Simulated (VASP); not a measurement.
Here is a VASP 6.6.1 calculation.

INCAR

```
  PREC = Accurate
  ENCUT = 600
  EDIFF = 1E-6
  ISMEAR = -1
  SIGMA = 0.025
  LREAL = F
  LASPH = T
  NELM = 200
  ALGO = Normal
  ISIF = 2
  LWAVE = F
  LCHARG = F
  ISPIN = 2
  MAGMOM = -0.03 2.06
  LORBIT = 11
  LMAXMIX = 4
  LDAU = T
  LDAUTYPE = 2
  LDAUL = -1 2
  LDAUU = 0 6.2
  LDAUJ = 0 0
  LDAUPRINT = 1
  GGA = PE
  NBANDS = 22
  GGA_COMPAT = F
```

KPOINTS

```
regular mesh
0
Gamma
  9 9 9
```

POSCAR

```
GaCo
1.0
    2.9527864600      0.0000000000      0.0000000000
    0.0000000000      2.9527864600      0.0000000000
    0.0000000000      0.0000000000      2.9527864600
Ga Co
1 1
Direct
    0.5000000000      0.5000000000      0.5000000000
    0.0000000000      0.0000000000      0.0000000000
```

Potentials or basis: VASP PAW PBE potentials, release 64 (Ga_d, Co).

Run with:

```sh
$ cat potpaw_PBE.64/Ga_d/POTCAR potpaw_PBE.64/Co/POTCAR > POTCAR
$ mpirun -np 1 vasp_std > vasp.out
```

Task: What does it give for the net moment?

Result: 1.88 μB per cell.

Task: Estimate the site moments.

Result: Ga -0.03; Co +1.90 μB.

Task: Predict the pressure.

Result: 14.0 GPa.

Eigenvalues of the final occupation matrices:
```csv
site,spin,trace,eigenvalues
site 2 d,1,4.69,0.93 0.93 0.93 0.96 0.96
site 2 d,2,2.80,0.06 0.06 0.89 0.89 0.89
```

Caveat: the cell stands under pressure; the U is typed as a test and isn't derived for this compound. The state reached can hang on the start; a lower one may exist.

The PBE+U single point behind this (2 atoms in its input) took 44 s (wall time) on one MPI rank of Intel Xeon Platinum 8259CL (Skylake/Cascade Lake). The host was shared with other jobs, which can slow a run.
